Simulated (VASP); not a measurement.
# WS2 in VASP: elastic constants with LDA

Aim: the elastic constants of WS2 with LDA.

Program: VASP 6.6.1. These are calculated values, not measurements. Logs are shortened: lines on timing, memory, paths and dates and some standing lists are left out, and cuts for length are marked.

### 1 The cell of the first run

The cell holds a slab with vacuum, 3 atoms: a = 3.184 Å, b = 3.184 Å, c = 16.951 Å, α = 90.00°, β = 90.00°, γ = 120.00°.

### 2 Elastic constants, LDA

INCAR

```
SYSTEM = WS2
PREC = Accurate
ENCUT = 600
EDIFF = 1E-8
ISMEAR = 0
SIGMA = 0.01
LREAL = .False.
LASPH = .True.
NELM = 80
ALGO = Normal
ISIF = 3
LWAVE = .False.
LCHARG = .False.
NBANDS = 20
IBRION = 6
NFREE = 2
POTIM = 0.015
NSW = 1
```

KPOINTS

```
Automatic mesh
0
Gamma
  7 7 2
  0 0 0
```

POSCAR

```
WS2
1.0
    3.1835163552      0.0000000000      0.0000000000
   -1.5917581776      2.7570060369      0.0000000000
    0.0000000000      0.0000000000     16.9505778900
W S
1 2
Direct
    0.0000000000      0.0000000000      0.0000000000
    0.3333333333      0.6666666667      0.0920005100
    0.3333333333      0.6666666667      0.9079994900
```

Potentials or basis: VASP PAW LDA potentials, release 64 (W_sv, S).

Run with:

```
$ cat potpaw_LDA.64/W_sv/POTCAR potpaw_LDA.64/S/POTCAR > POTCAR
$ mpirun -np 1 vasp_std > vasp.out
```

OUTCAR:

```text
SYSTEM = WS2
   PREC = Accurate
   ENCUT = 600
   EDIFF = 1E-8
   ISMEAR = 0
   LREAL = .False.
   LASPH = .True.
   NELM = 80
   ISIF = 3
   IBRION = 6
   NFREE = 2
   POTIM = 0.015
   NSW = 1

 ion  position               nearest neighbor table
   1  0.000  0.000  0.000-   2 2.41   3 2.41   2 2.41   3 2.41   2 2.41   3 2.41
   2  0.333  0.667  0.092-   1 2.41   1 2.41   1 2.41
   3  0.333  0.667  0.908-   1 2.41   1 2.41   1 2.41

  LATTYP: Found a hexagonal cell.
 ALAT       =     3.1835163552
 C/A-ratio  =     5.3244827413

  Lattice vectors:

 A1 = (   3.1835163552,   0.0000000000,   0.0000000000)
 A2 = (  -1.5917581776,   2.7570060369,   0.0000000000)
 A3 = (   0.0000000000,   0.0000000000,  16.9505778900)

Analysis of symmetry for initial positions (statically):
=====================================================================
 Subroutine PRICEL returns:
 Original cell was already a primitive cell.

 Routine SETGRP: Setting up the symmetry group for a
 hexagonal supercell.

 Subroutine GETGRP returns: Found 12 space group operations
 (whereof 12 operations were pure point group operations)
 out of a pool of 24 trial point group operations.

The static configuration has the point symmetry D_3h.

Analysis of symmetry for dynamics (positions and initial velocities):
=====================================================================
 Subroutine PRICEL returns:
 Original cell was already a primitive cell.

 Routine SETGRP: Setting up the symmetry group for a
 hexagonal supercell.

 Subroutine GETGRP returns: Found 12 space group operations
 (whereof 12 operations were pure point group operations)
 out of a pool of 24 trial point group operations.

The dynamic configuration has the point symmetry D_3h.

 Subroutine INISYM returns: Found 12 space group operations
 (whereof 12 operations are pure point group operations),
 and found     1 'primitive' translations

----------------------------------------------------------------------------------------

                                     Primitive cell

  volume of cell :     148.7748

  direct lattice vectors                    reciprocal lattice vectors
     3.183516355  0.000000000  0.000000000     0.314118066  0.181356150  0.000000000
    -1.591758178  2.757006037  0.000000000     0.000000000  0.362712300  0.000000000
     0.000000000  0.000000000 16.950577890     0.000000000  0.000000000  0.058995039

  length of vectors
     3.183516355  3.183516355 16.950577890     0.362712300  0.362712300  0.058995039

  position of ions in fractional coordinates (direct lattice)
     0.000000000  0.000000000  0.000000000
     0.333333333  0.666666667  0.092000510
     0.333333333  0.666666667  0.907999490

  ion indices of the primitive-cell ions
   primitive index   ion index
                 1           1
                 2           2
                 3           3

----------------------------------------------------------------------------------------

 KPOINTS: Automatic mesh

Automatic generation of k-mesh.
[... 77 lines left out ...]
     AMIX_MAG =   1.60;   BMIX_MAG =  1.00
  volume/ion in A,a.u.               =      49.59       334.66
  Fermi-wavevector in a.u.,A,eV,Ry     =   0.915285  1.729637 11.398226  0.837746
  Thomas-Fermi vector in A             =   2.040009
   LORBIT       =      0    0 simple, 1 ext, 2 COOP (PROOUT), +10 PAW based schemes
   GGA     = CA    functional components
   LHFCALC =     F    Hartree Fock is set to
   AEXX    =    0.0000 exact exchange contribution
   IVDW    =     0    specifies the selected vdW correction
   LEPSILON=     F    determine dielectric tensor
   LRPA    =     F    only Hartree local field effects (RPA)
 finite differences with symmetry
 non-spin polarized calculation
 Gauss-broadening in eV      SIGMA  =   0.01
  energy-cutoff  :      600.00
  volume of cell :      148.77
 maximum number of plane-waves:      4996
 NGX is ok and might be reduce to    28
   NGX = 13   NGY = 13   NGZ = 67

--------------------------------------- Ionic step        1  -------------------------------------------

 number of electron      25.9999999 magnetization

 Free energy of the ion-electron system (eV)
  ---------------------------------------------------
  ext. energy  EPLUGINS =         0.00000000
  ---------------------------------------------------
  free energy    TOTEN  =       -26.11814918 eV

  energy without entropy =      -26.11814918  energy(sigma->0) =      -26.11814918

------------------------ aborting loop because EDIFF is reached ----------------------------------------

  FORCE on cell =-STRESS in cart. coord.  units (eV):
  Direction    XX          YY          ZZ          XY          YZ          ZX
  --------------------------------------------------------------------------------------
  -------------------------------------------------------------------------------------
  Total       -2.1280558     -2.1280558     -1.1342803      0.0000000      0.0000000     -0.0000000
  in kB      -22.9173441    -22.9173441    -12.2152305      0.0000000      0.0000000     -0.0000000
  external PRESSURE =     -19.3499729 kB  Pullay stress =       0.0000000 kB
[... 92 lines left out ...]
  FREE ENERGIE OF THE ION-ELECTRON SYSTEM (eV)
  ---------------------------------------------------
  free  energy   TOTEN  =       -26.1394833575 eV

  energy  without entropy=      -26.1394833575  energy(sigma->0) =      -26.13948336

[... ionic steps 4 to 18 ...]

--------------------------------------- Ionic step       19  -------------------------------------------

 number of electron      25.9999999 magnetization

------------------------ aborting loop because EDIFF is reached ----------------------------------------
[... 69 lines left out ...]
--------------------------------------- Ionic step       21  -------------------------------------------

 number of electron      25.9999999 magnetization

 Free energy of the ion-electron system (eV)
  ---------------------------------------------------
  ext. energy  EPLUGINS =         0.00000000
  ---------------------------------------------------
  free energy    TOTEN  =       -26.12154173 eV

  energy without entropy =      -26.12154173  energy(sigma->0) =      -26.12154173

 E-fermi :  -1.2598     XC(G=0):  -4.6203

 val. band max:       -1.4284430270   @ k =   0.0000   0.0000   0.5000
 cond. band min:       0.6701244599   @ k =   0.1429   0.1429   0.0000
 fundamental gap:      2.0985674869
 Fermi energy:        -1.2597713053

 k-point     1 :       0.0000    0.0000    0.0000
  band No.  band energies     occupation
      1     -74.9850      2.00000
      2     -39.4952      2.00000
      3     -39.3396      2.00000
      4     -39.3396      2.00000
      5     -16.1440      2.00000
      6     -14.4317      2.00000
[... 387 lines left out ...]
  FREE ENERGIE OF THE ION-ELECTRON SYSTEM (eV)
  ---------------------------------------------------
  free  energy   TOTEN  =       -26.1215417346 eV

  energy  without entropy=      -26.1215417346  energy(sigma->0) =      -26.12154173

 INTERNAL STRAIN TENSORS FROM STRAINED CELLS
 ============================================

 INTERNAL STRAIN TENSOR FOR ION    1 for displacements in x,y,z  (eV/Angst):
          X           Y           Z          XY          YZ          ZX
  --------------------------------------------------------------------------------
  x    -0.00000     0.00000     0.00000    -6.32465     0.00000    -0.00000
  y    -6.33297     6.34502     0.00000    -0.00024    -0.00006    -0.00003
  z     0.00000     0.00000     0.00000     0.00000    -0.00167     0.00000

 INTERNAL STRAIN TENSORS FROM DISPLACED ATOMS
 ============================================

 INTERNAL STRAIN TENSOR FOR ION    1 for displacements in x,y,z  (eV/Angst):
          X           Y           Z          XY          YZ          ZX
  --------------------------------------------------------------------------------
  x     0.00000     0.00000     0.00000    -6.31498     0.00000     0.00000
  y    -6.31498     6.31498     0.00000     0.00000     0.00000     0.00000
  z     0.00000     0.00000     0.00000     0.00000     0.00000     0.00000

 INTERNAL STRAIN TENSOR FOR ION    3 for displacements in x,y,z  (eV/Angst):
          X           Y           Z          XY          YZ          ZX
  --------------------------------------------------------------------------------
  x     0.00000     0.00000     0.00000     3.16454    -0.00000    15.22897
  y     3.16454    -3.16454     0.00000    -0.00000    15.22898     0.00000
  z    10.97562    10.97562    30.94521     0.00000     0.00000     0.00000

 Eigenvectors and eigenvalues of the dynamical matrix
 ----------------------------------------------------

   1 f  =   12.744444 THz    80.075706 2PiTHz  425.108909 cm-1    52.706764 meV
             X         Y         Z           dx          dy          dz
      0.000000  0.000000  0.000000    -0.000000   -0.000000   -0.508495
     -0.000000  1.838004  1.559462     0.000000   -0.000000    0.608865
     -0.000000  1.838004 15.391116     0.000000    0.000000    0.608865
[... 43 lines left out ...]
   9 f/i=    0.000711 THz     0.004464 2PiTHz    0.023700 cm-1     0.002938 meV
             X         Y         Z           dx          dy          dz
      0.000000  0.000000  0.000000     0.000000    0.000000   -0.861065
     -0.000000  1.838004  1.559462     0.000000    0.000000   -0.359560
     -0.000000  1.838004 15.391116     0.000000    0.000000   -0.359560

--------------------------------------------------------------------------------------------------------

 ELASTIC MODULI CONTR FROM IONIC RELAXATION (kBar)
 Direction    XX          YY          ZZ          XY          YZ          ZX
 --------------------------------------------------------------------------------
 XX        -152.8116   -111.5921   -372.7364     -0.0000     -0.0000     -0.0000
 YY        -111.5921   -152.8116   -372.7364      0.0000     -0.0000      0.0000
 ZZ        -372.7364   -372.7364  -1050.9113      0.0000     -0.0000     -0.0000
 XY          -0.0000      0.0000      0.0000    -20.6098      0.0000      0.0000
 YZ          -0.0000     -0.0000     -0.0000      0.0000   -511.7776     -0.0000
 ZX          -0.0000      0.0000     -0.0000      0.0000     -0.0000   -511.7776
 --------------------------------------------------------------------------------

 TOTAL ELASTIC MODULI (kBar)
 Direction    XX          YY          ZZ          XY          YZ          ZX
 --------------------------------------------------------------------------------
 XX         844.0486    183.0505     -3.7912     -0.0000     -0.0000     -0.0000
 YY         183.0505    844.0486     -3.7912      0.0000     -0.0000      0.0000
 ZZ          -3.7912     -3.7912    -10.2305      0.0000     -0.0000     -0.0000
 XY          -0.0000      0.0000      0.0000    330.4991      0.0000      0.0000
 YZ          -0.0000     -0.0000     -0.0000      0.0000      5.3007     -0.0000
 ZX          -0.0000      0.0000     -0.0000      0.0000     -0.0000      5.3007
 --------------------------------------------------------------------------------
```

Run time: 71 min. Hardware: 1 thread of Intel Xeon 8259CL, shared host; peak memory 0.48 GiB.

What came out:

- Voigt bulk modulus: 21 GPa
- Highest phonon frequency at Γ, LO-TO splitting left out: 425 cm⁻¹

Phonon frequencies in cm⁻¹ (negative: imaginary):
```csv
q point,frequencies
"(0.000, 0.000, 0.000)",0 0 0 288 288 345 345 408 425
```

Elastic tensor in Voigt notation (GPa, in the Cartesian axes of the cell as first typed):
```
82 16 -2  0  0  0
16 82 -2  0  0  0
-2 -2 -2  0  0  0
 0  0  0  1  0  0
 0  0  0  0  1  0
 0  0  0  0  0 33
```

Clamped-ion elastic tensor (GPa):
```
 97  27  35   0   0   0
 27  97  35   0   0   0
 35  35 103   0   0   0
  0   0   0  52   0   0
  0   0   0   0  52   0
  0   0   0   0   0  35
```

Note on the elastic constants: the pressures along x, y and z are −2.3, −2.3 and −1.2 GPa, from the first "in kB" line of OUTCAR. VASP's IBRION = 6 tables leave the pressure out of the nine constants of the upper-left block (C11, C12, …, C33). This is a convention, and it matters only for a stressed cell: the moduli and the test of stability need the slopes of stress against strain, which include it. So each of those nine had the mean of the pressures along its two axes added, and the others, such as C44, are unchanged. For a stress that isn't hydrostatic this is approximate, and the constants may still be off by about 1.1 GPa. That makes C11 82 GPa in place of 84, and the Voigt bulk modulus 21 GPa in place of 23. The table in the OUTCAR excerpt is as VASP printed it.

Caveat: the cell is under stress, which shifts elastic constants; the elastic tensor has a negative eigenvalue, so either the cell is unstable as it stands or the mesh is too thin; there is no dipole correction, which matters where the two faces differ; spin-orbit coupling is left out, which moves the levels of the heavy elements.
